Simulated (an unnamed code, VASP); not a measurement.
**One calculation of WS2, two programs**

```
S W
1.0
     3.12581    0.00000    0.00000
    -1.56290    2.70703    0.00000
     0.00000    0.00000   30.08000
S W
2 1
Direct
  0.66667 0.33333 0.23303
  0.66667 0.33333 0.33678
  0.33333 0.66667 0.28491
```

Alike in both runs: functional LDA; k mesh 12 × 12 × 1; occupations gaussian, width 0.03 eV; no spin polarisation.

The unnamed code relaxed the structure, and its values are those at the end. VASP's run is a single point on that final structure, the one shown.

```csv
,VASP,unnamed code
version,VASP 6.6.1,unnamed code
potentials or method,"VASP PAW LDA potentials, release 64 (S, W_sv)","scalar-relativistic, plane waves, PAW"
plane-wave cutoff (eV),400,420
valence electrons in the cell,26,26
```

The unnamed code gave:

- gap on the k mesh at the Fermi level (eV): 1.99
- least direct gap on the mesh (eV): 1.99
- rms of the force components (eV/Å): 0.001

Which values does VASP return?

gap on the k mesh at the Fermi level (eV): 2.00; least direct gap on the mesh (eV): 2.00; rms of the force components (eV/Å): 0.023.

The unnamed code warns that its potentials were made for another functional, while VASP's fit it. LDA's correlation is that of Perdew and Zunger in VASP and of Perdew and Wang (1992) in the unnamed code. The unnamed code's warnings: slab cell height set, structure snapped to symmetry, xc potential rough in thin density.

Neither program's run includes spin-orbit coupling.

Time and hardware:

|  | unnamed code | VASP |
| --- | --- | --- |
| wall time | 8.9 s | not given |
| run on | 4 threads | 1 core |
| processor | Intel Xeon 6975P-C (Granite Rapids) | AMD EPYC 7R43 (Zen 3) |
| launch command | `dft run input.yaml --threads 4 --pin off --max-ram 12288MiB --backend cpu --events-out ev --progress --plain --runs-dir out` | `mpirun -np 1 vasp_std > vasp.out` |

Each time is that of a single run on a shared host, so it is rough. The unnamed code's time covers its whole relaxation, of 5 steps. The unnamed code was a development build.
